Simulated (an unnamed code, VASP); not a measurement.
## Two plane-wave programs on ZrRh2

```
CELL_PARAMETERS angstrom
5.62302 0.00000 0.00000
0.00000 4.14098 0.00000
-1.95948 0.00000 8.40935
ATOMIC_POSITIONS crystal
Zr 0.00000 0.50000 0.00000
Zr 0.00000 0.00000 0.50000
Zr 0.40499 0.50000 0.69063
Zr 0.59501 0.50000 0.30937
Rh 0.69538 0.00000 0.83409
Rh 0.80663 0.00000 0.17078
Rh 0.87258 0.50000 0.65451
Rh 0.30462 0.00000 0.16591
Rh 0.19337 0.00000 0.82922
Rh 0.50000 0.00000 0.50000
Rh 0.50000 0.50000 0.00000
Rh 0.12742 0.50000 0.34549
```

Change from the starting cell: the structure that the rattled cell fell into.

Alike in both runs: task single point; functional PBE; k mesh 4 × 4 × 2; occupations gaussian, width 0.1 eV; no spin polarisation.

|  | VASP | unnamed code |
| --- | --- | --- |
| version | VASP 6.6.1 | unnamed code |
| potentials or method | VASP PAW PBE potentials, release 64 (Zr_sv, Rh_pv), cutoff 520 eV | scalar-relativistic, plane waves, PAW |
| valence electrons in the cell | 168 | 184 |

The unnamed code gave:

| Property | Result |
| --- | --- |
| gap on the k mesh at the Fermi level (eV) | none |
| pressure (GPa) | -0.1 |
| traceless stress, the component that is largest in VASP (GPa) | -0.64 |
| rms of the force components (eV/Å) | 0.011 |

Problem. Estimate VASP's values.

Solution. gap on the k mesh at the Fermi level (eV): none; pressure (GPa): 0.0; traceless stress, the component that is largest in VASP (GPa): -0.62; rms of the force components (eV/Å): 0.012.

Atom by atom the forces differ by 0.004 eV/Å (rms over components). A gap of «none» marks a metal or a gap that the smearing closes. With one functional, cell and mesh, what is left measures potentials, basis and numerics. VASP's potentials hold 168 valence electrons a cell and the unnamed code's 184, so a difference there can come from the potentials and not from the codes.

The k mesh is coarse, so the values compare programs but aren't converged.

Run times:

|  | VASP | unnamed code |
| --- | --- | --- |
| wall time | not given | 6.7 s |
| run on | 1 core | 1 thread |
| processor | Intel Xeon Platinum 8488C (Sapphire Rapids) | AMD EPYC 9R45 (Zen 5) |
| launch command | `mpirun -np 1 vasp_std > vasp.out` | `dft run input.yaml --threads 1 --pin off --max-ram 2560MiB --backend cpu --events-out ev --progress --plain --runs-dir out` |

Each time is that of a single run on a shared host, so it is rough. A time includes anything else that the run computed. The unnamed code was a development build. These times show the scale of the cost.
